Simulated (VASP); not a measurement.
Here is a VASP 6.6.1 calculation.

File INCAR:

```
PREC = Accurate
ENCUT = 600
EDIFF = 1E-6
ISMEAR = 0
SIGMA = 0.05
LREAL = False
LASPH = True
NELM = 200
ALGO = Normal
ISIF = 2
LWAVE = False
LCHARG = True
LNONCOLLINEAR = True
MAGMOM = 0 0 0 0 0 0 0 0 0 0 0 0
LORBIT = 11
LSORBIT = True
GGA_COMPAT = False
LORBMOM = True
GGA = PE
LVHAR = True
NBANDS = 30
```

KPOINTS

```
Automatic mesh
0
Gamma
  16 16 4
```

POSCAR

```
BN
1.0
    2.5121807812      0.0000000000      0.0000000000
   -1.2560903906      2.1756123754      0.0000000000
    0.0000000000      0.0000000000      8.3870044136
B N
2 2
Direct
    0.3333333333      0.6666666667      0.2500000000
    0.6666666667      0.3333333333      0.7500000000
    0.3333333333      0.6666666667      0.7500000000
    0.6666666667      0.3333333333      0.2500000000
```

Potentials or basis: VASP PAW PBE potentials, release 64 (B, N).

Command:

```sh
$ cat potpaw_PBE.64/B/POTCAR potpaw_PBE.64/N/POTCAR > POTCAR
$ mpirun -np 1 vasp_ncl > vasp.out
```

Question: Predict the net moment.

Answer: 0.00 μB per cell.

Question: What does it give for the pressure?

Answer: -0.1 GPa.

Stress tensor (GPa, compression positive):
```
-0.03  0.00  0.00
 0.00 -0.03  0.00
 0.00  0.00 -0.18
```

Caveat: this functional lacks dispersion, which binds layers or chains, so the pressure and a relaxed spacing across them are unreliable.

Run time: the PBE single point with spin-orbit coupling behind this (4 atoms in its input) took 6.1 min of wall time on one MPI rank of virtual AMD Turin. The host was shared with other jobs.
